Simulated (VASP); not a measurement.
# Sn5GeO6 (P4mm) in VASP: single point with PBE

Aim: the single point of Sn5GeO6 with PBE.

Everything below comes from runs of VASP 6.6.1. Logs are shortened: lines on timing, memory, paths and dates and some standing lists are left out, and cuts for length are marked.

## (1) The cell of the first run

Symmetry: P4mm, No. 99, tetragonal system. Conventional cell: a = 3.830 Å, b = 3.830 Å, c = 14.973 Å, α = 90.00°, β = 90.00°, γ = 90.00°. Within 3.0 Å of Sn (site symmetry 4mm) lie 4 O at 2.25 Å. Sn (site symmetry 4mm) has 4 O at 2.25 Å within 3.0 Å. Sn (site symmetry 4mm) has 4 O at 2.25 Å within 3.0 Å. Sn (site symmetry 4mm) has 4 O at 2.24 Å within 3.0 Å. Sn (site symmetry 4mm) has 4 O at 2.24 Å within 3.0 Å. Within 2.8 Å of Ge (site symmetry 4mm) lie 4 O at 2.14 Å. Within 2.8 Å of O (site symmetry 2mm) lie 2 Ge at 2.14 Å and 2 Sn at 2.25 Å and 4 O at 2.71 Å. O (site symmetry 2mm) has 4 Sn at 2.24 to 2.25 Å and 4 O at 2.71 Å within 3.0 Å.

## (2) Single point, PBE

INCAR

```
SYSTEM = Sn5GeO6
ALGO = Normal
EDIFF = 1E-6
ENCUT = 1340
GGA = PE
GGA_COMPAT = .False.
ISIF = 2
ISMEAR = 0
LASPH = .True.
LCHARG = .False.
LREAL = .False.
LWAVE = .False.
NBANDS = 72
NELM = 120
PREC = Accurate
SIGMA = 0.1
```

KPOINTS

```
k-points
0
Gamma
  4 4 1
  0 0 0
```

POSCAR

```
Sn5GeO6
1.0
    3.8300161000      0.0000000000      0.0000000000
    0.0000000000      3.8300161000      0.0000000000
    0.0000000000      0.0000000000     14.9734702000
Sn Ge O
5 1 6
Direct
    0.5000000000      0.5000000000      0.0707670000
    0.5000000000      0.5000000000      0.4097330000
    0.5000000000      0.5000000000      0.7512180000
    0.0000000000      0.0000000000      0.2531640000
    0.0000000000      0.0000000000      0.5943590000
    0.0000000000      0.0000000000      0.9280220000
    0.0000000000      0.5000000000      0.9924970000
    0.0000000000      0.5000000000      0.3313600000
    0.0000000000      0.5000000000      0.6725120000
    0.5000000000      0.0000000000      0.9924970000
    0.5000000000      0.0000000000      0.3313600000
    0.5000000000      0.0000000000      0.6725120000
```

Potentials or basis: VASP PAW PBE potentials, release 64 (Sn_d, Ge_d, O_h).

The run is started by

```sh
> cat potpaw_PBE.64/Sn_d/POTCAR potpaw_PBE.64/Ge_d/POTCAR potpaw_PBE.64/O_h/POTCAR > POTCAR
> mpirun -np 1 vasp_std > vasp.out
```

OUTCAR:

```text
SYSTEM = Sn5GeO6
   EDIFF = 1E-6
   ENCUT = 1340
   GGA = PE
   ISIF = 2
   ISMEAR = 0
   LASPH = .True.
   LREAL = .False.
   NELM = 120
   PREC = Accurate

 ion  position               nearest neighbor table
   1  0.500  0.500  0.071-   7 2.25  10 2.25  10 2.25   7 2.25
   2  0.500  0.500  0.410-   8 2.25  11 2.25  11 2.25   8 2.25   4 3.58   4 3.58   4 3.58   4 3.58

   3  0.500  0.500  0.751-   9 2.25  12 2.25  12 2.25   9 2.25   5 3.58   5 3.58   5 3.58   5 3.58

   4  0.000  0.000  0.253-   8 2.24  11 2.24   8 2.24  11 2.24   2 3.58   2 3.58   2 3.58   2 3.58

   5  0.000  0.000  0.594-   9 2.24  12 2.24   9 2.24  12 2.24   3 3.58   3 3.58   3 3.58   3 3.58

   6  0.000  0.000  0.928-   7 2.14  10 2.14   7 2.14  10 2.14
   7  0.000  0.500  0.992-   6 2.14   6 2.14   1 2.25   1 2.25
   8  0.000  0.500  0.331-   4 2.24   4 2.24   2 2.25   2 2.25
   9  0.000  0.500  0.673-   5 2.24   5 2.24   3 2.25   3 2.25
  10  0.500  0.000  0.992-   6 2.14   6 2.14   1 2.25   1 2.25
  11  0.500  0.000  0.331-   4 2.24   4 2.24   2 2.25   2 2.25
  12  0.500  0.000  0.673-   5 2.24   5 2.24   3 2.25   3 2.25

  LATTYP: Found a simple tetragonal cell.
 ALAT       =     3.8300161000
 C/A-ratio  =     3.9095058112

  Lattice vectors:

 A1 = (   3.8300161000,   0.0000000000,   0.0000000000)
 A2 = (   0.0000000000,   3.8300161000,   0.0000000000)
 A3 = (   0.0000000000,   0.0000000000,  14.9734702000)

Analysis of symmetry for initial positions (statically):
=====================================================================
 Subroutine PRICEL returns:
 Original cell was already a primitive cell.

 Routine SETGRP: Setting up the symmetry group for a
 simple tetragonal supercell.

 Subroutine GETGRP returns: Found  8 space group operations
 (whereof  8 operations were pure point group operations)
 out of a pool of 16 trial point group operations.

The static configuration has the point symmetry C_4v.

Analysis of symmetry for dynamics (positions and initial velocities):
=====================================================================
 Subroutine PRICEL returns:
 Original cell was already a primitive cell.

 Routine SETGRP: Setting up the symmetry group for a
 simple tetragonal supercell.

 Subroutine GETGRP returns: Found  8 space group operations
 (whereof  8 operations were pure point group operations)
 out of a pool of 16 trial point group operations.

The dynamic configuration has the point symmetry C_4v.

 Subroutine INISYM returns: Found  8 space group operations
 (whereof  8 operations are pure point group operations),
 and found     1 'primitive' translations
[... 109 lines left out ...]
   EMIN   =  10.00;   EMAX   =-10.00  energy-range for DOS
   EFERMI =   0.00;   METHOD = LEGACY
   ISMEAR =     0;   SIGMA  =   0.10  broadening in eV -4-tet -1-fermi 0-gaus
   EFERMI_NEDOS =   21; number of points for ismear=-14 and -15
   IALGO  =     38    algorithm
   IMIX   =      4    mixing-type and parameters
     AMIX     =   0.40;   BMIX     =  1.00
     AMIX_MAG =   1.60;   BMIX_MAG =  1.00
  volume/ion in A,a.u.               =      18.30       123.52
  Fermi-wavevector in a.u.,A,eV,Ry     =   1.338322  2.529062 24.369482  1.791106
  Thomas-Fermi vector in A             =   2.466802
   LORBIT       =      0    0 simple, 1 ext, 2 COOP (PROOUT), +10 PAW based schemes
   GGA     = PE    functional components
   LHFCALC =     F    Hartree Fock is set to
   AEXX    =    0.0000 exact exchange contribution
   IVDW    =     0    specifies the selected vdW correction
   LEPSILON=     F    determine dielectric tensor
   LRPA    =     F    only Hartree local field effects (RPA)
 non-spin polarized calculation
 Gauss-broadening in eV      SIGMA  =   0.10
  energy-cutoff  :     1340.00
  volume of cell :      219.65
 maximum number of plane-waves:     24541
 NGX is ok and might be reduce to    48
   NGX = 23   NGY = 23   NGZ = 89

 number of electron     120.0000003 magnetization

 Free energy of the ion-electron system (eV)
  ---------------------------------------------------
  ext. energy  EPLUGINS =         0.00000000
  ---------------------------------------------------
  free energy    TOTEN  =       -68.34899236 eV

  energy without entropy =      -68.34899236  energy(sigma->0) =      -68.34899236

 E-fermi :   6.3226     XC(G=0):  -9.8939

 val. band max:        5.9463876093   @ k =   0.0000   0.0000   0.0000
 cond. band min:       6.7076569778   @ k =   0.5000   0.5000   0.0000
 fundamental gap:      0.7612693685
 Fermi energy:         6.3225801704

 k-point     1 :       0.0000    0.0000    0.0000
  band No.  band energies     occupation
      1     -18.7441      2.00000
      2     -18.6856      2.00000
      3     -18.6767      2.00000
      4     -18.6767      2.00000
      5     -18.6650      2.00000
      6     -15.6009      2.00000
[... 439 lines left out ...]
     71      11.0582      0.00000
     72      11.0756      0.00000

------------------------ aborting loop because EDIFF is reached ----------------------------------------

  FORCE on cell =-STRESS in cart. coord.  units (eV):
  Direction    XX          YY          ZZ          XY          YZ          ZX
  --------------------------------------------------------------------------------------
  -------------------------------------------------------------------------------------
  Total        0.2312782      0.2312782      0.3217707      0.0000000      0.0000000      0.0000000
  in kB        1.6870256      1.6870256      2.3471099      0.0000000      0.0000000      0.0000000
  external PRESSURE =       1.9070537 kB  Pullay stress =       0.0000000 kB

 VOLUME and BASIS-vectors are now :
 -----------------------------------------------------------------------------
  energy-cutoff  :     1340.00
  volume of cell :      219.65
      direct lattice vectors                 reciprocal lattice vectors
     3.830016100  0.000000000  0.000000000     0.261095508  0.000000000  0.000000000
     0.000000000  3.830016100  0.000000000     0.000000000  0.261095508  0.000000000
     0.000000000  0.000000000 14.973470200     0.000000000  0.000000000  0.066784786

 POSITION                                       TOTAL-FORCE (eV/Angst)
 -----------------------------------------------------------------------------------
      1.91501      1.91501      1.05963         0.000000      0.000000      0.055072
      1.91501      1.91501      6.13512        -0.000000     -0.000000      0.066884
      1.91501      1.91501     11.24834        -0.000000      0.000000      0.070975
      0.00000      0.00000      3.79074        -0.000000     -0.000000     -0.072385
      0.00000      0.00000      8.89962        -0.000000      0.000000     -0.062642
      0.00000      0.00000     13.89571        -0.000000      0.000000     -0.054704
      0.00000      1.91501     14.86112        -0.000000      0.000000      0.001342
      0.00000      1.91501      4.96161        -0.000000      0.000000      0.002179
      0.00000      1.91501     10.06984        -0.000000      0.000000     -0.005121
      1.91501      0.00000     14.86112         0.000000      0.000000      0.001342
      1.91501      0.00000      4.96161        -0.000000      0.000000      0.002179
      1.91501      0.00000     10.06984        -0.000000     -0.000000     -0.005121
 -----------------------------------------------------------------------------------
    total drift:                                0.000000      0.000000     -0.000270

  FREE ENERGIE OF THE ION-ELECTRON SYSTEM (eV)
  ---------------------------------------------------
  free  energy   TOTEN  =       -68.3489923632 eV

  energy  without entropy=      -68.3489923581  energy(sigma->0) =      -68.34899236
```

OSZICAR:

```text
N       E                     dE             d eps       ncg     rms          rms(c)
DAV:   1     0.258629607150E+04    0.25863E+04   -0.92509E+04  1040   0.499E+03
DAV:   2     0.711819328954E+03   -0.18745E+04   -0.18005E+04   864   0.151E+03
DAV:   3     0.919870860363E+02   -0.61983E+03   -0.59726E+03   936   0.456E+02
DAV:   4    -0.679832193501E+02   -0.15997E+03   -0.15373E+03  1192   0.180E+02
DAV:   5    -0.789603011053E+02   -0.10977E+02   -0.10838E+02  1016   0.472E+01    0.197E+01
DAV:   6    -0.679820526432E+02    0.10978E+02   -0.47992E+01  1456   0.507E+01    0.742E+00
DAV:   7    -0.684190365178E+02   -0.43698E+00   -0.78573E+00   952   0.105E+01    0.485E+00
DAV:   8    -0.684200116812E+02   -0.97516E-03   -0.19019E+00  1344   0.689E+00    0.195E+00
DAV:   9    -0.683426377368E+02    0.77374E-01   -0.49138E-01  1352   0.451E+00    0.461E-01
DAV:  10    -0.683491509381E+02   -0.65132E-02   -0.55416E-02  1168   0.141E+00    0.320E-01
DAV:  11    -0.683494812759E+02   -0.33034E-03   -0.66405E-03  1152   0.454E-01    0.193E-01
DAV:  12    -0.683489682207E+02    0.51306E-03   -0.44439E-03  1360   0.304E-01    0.548E-02
DAV:  13    -0.683489905539E+02   -0.22333E-04   -0.49320E-04  1120   0.133E-01    0.346E-02
DAV:  14    -0.683490019441E+02   -0.11390E-04   -0.57893E-05  1224   0.438E-02    0.291E-02
DAV:  15    -0.683489937759E+02    0.81682E-05   -0.29660E-05  1136   0.346E-02    0.101E-02
DAV:  16    -0.683489922668E+02    0.15091E-05   -0.58123E-06   848   0.131E-02    0.506E-03
DAV:  17    -0.683489923632E+02   -0.96376E-07   -0.24116E-06   752   0.974E-03
   1 F= -.68348992E+02 E0= -.68348992E+02  d E =-.507961E-08
```

Wall time 6.6 min (1 thread of AMD EPYC 9R14 (Zen 4), shared host); peak memory 0.94 GiB.

What came out:

- Free energy: -68.3490 eV
- Pressure: 0.2 GPa
- Largest force: 0.072 eV/Å
- Band gap on the k mesh: 0.76 eV (least direct gap 1.45 eV)

Forces in eV/Å, atoms in the order of the input:
```
Sn   0.000  0.000  0.055
Sn   0.000  0.000  0.067
Sn   0.000  0.000  0.071
Sn   0.000  0.000 -0.072
Sn   0.000  0.000 -0.063
Ge   0.000  0.000 -0.055
O    0.000  0.000  0.001
O    0.000  0.000  0.002
O    0.000  0.000 -0.005
O    0.000  0.000  0.001
O    0.000  0.000  0.002
O    0.000  0.000 -0.005
```

Caveat: spin-orbit coupling is left out, which moves the levels of the heavy elements. A k mesh can miss the band edges.
